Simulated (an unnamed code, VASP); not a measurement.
## BO in VASP and in the unnamed code

INCAR

```
PREC     = Accurate       # precision mode
ENCUT    = 520            # plane-wave cutoff, eV
EDIFF    = 1E-7           # SCF threshold, eV
ISMEAR   = 0              # smearing method
SIGMA    = 0.1            # smearing width, eV
LREAL    = False          # projectors in reciprocal space
LASPH    = True           # aspherical terms in the spheres
NELM     = 80             # most SCF steps
ALGO     = Normal         # electronic algorithm
ISIF     = 2              # what is computed and relaxed
LWAVE    = False          # write WAVECAR
LCHARG   = False          # write CHGCAR
GGA      = PE             # functional
NBANDS   = 12             # bands
```

KPOINTS

```
regular mesh
0
Gamma
  6 6 6
```

File POSCAR:

```
BO
1.0
    1.3290808100      0.7673451600      2.2462279400
   -1.3290808100      0.7673451600      2.2462279400
    0.0000000000     -1.5346903200      2.2462279400
B O
1 1
Direct
    0.2421703400      0.2421703400      0.2421703400
    0.0000000000      0.0000000000      0.0000000000
```

Input for the unnamed code:

```yaml
crystal:
  lattice:
    - [1.32908081, 0.76734516, 2.24622794]
    - [-1.32908081, 0.76734516, 2.24622794]
    - [0.0, -1.53469032, 2.24622794]
  atoms:
    - { symbol: B, position: [0.24217034, 0.24217034, 0.24217034] }
    - { symbol: O, position: [0.0, 0.0, 0.0] }
basis:
  ecutwfc: 420
kpoints:
  mp_grid: { grid: [6, 6, 6] }
hamiltonian:
  xc: pbe
scf:
  occupations: { method: gaussian, width: 0.1 }
  lower_state_search: "off"
output:
  forces: true
  stress: true
  eigenvalues: true
```

Alike in both runs: task single point; functional PBE; k mesh 6 × 6 × 6; occupations gaussian, width 0.1 eV; no spin polarisation.

|  | VASP | unnamed code |
| --- | --- | --- |
| version | VASP 6.6.1 | unnamed code |
| potentials or method | VASP PAW PBE potentials, release 64 (B, O) | scalar-relativistic, plane waves, PAW |
| plane-wave cutoff (eV) | 520 | 420 |
| valence electrons in the cell | 9 | 9 |

The unnamed code gave:

| Property | Result |
| --- | --- |
| gap on the k mesh at the Fermi level (eV) | none |
| pressure (GPa) | 20.0 |
| traceless stress, the component that is largest in VASP (GPa) | 12.40 |
| rms of the force components (eV/Å) | 0.035 |

Q: What did VASP give for the same quantities?

A: gap on the k mesh at the Fermi level (eV): none; pressure (GPa): 20.0; traceless stress, the component that is largest in VASP (GPa): 12.49; rms of the force components (eV/Å): 0.035.

Atom by atom the forces differ by 0.000 eV/Å (rms over components). A gap of «none» marks a metal or a gap that the smearing closes. The functional is the same, so the differences come from potentials, cutoffs and numerics.

The k mesh is coarse, so the values compare programs but aren't converged.

How long it took:

|  | VASP | unnamed code |
| --- | --- | --- |
| wall time | not given | 0.57 s |
| run on | 1 core | 1 thread |
| processor | AMD EPYC 9R45 (Zen 5) | Arm Neoverse V2 |
| launch command | `mpirun -np 1 vasp_std > vasp.out` | `dft run input.yaml --threads 1 --pin off --max-ram 2048MiB --backend cpu --events-out ev --progress --plain --runs-dir out` |

Each run was timed once on a host shared with other jobs, which can slow it. A time includes anything else that the run computed. The unnamed code was a development build.
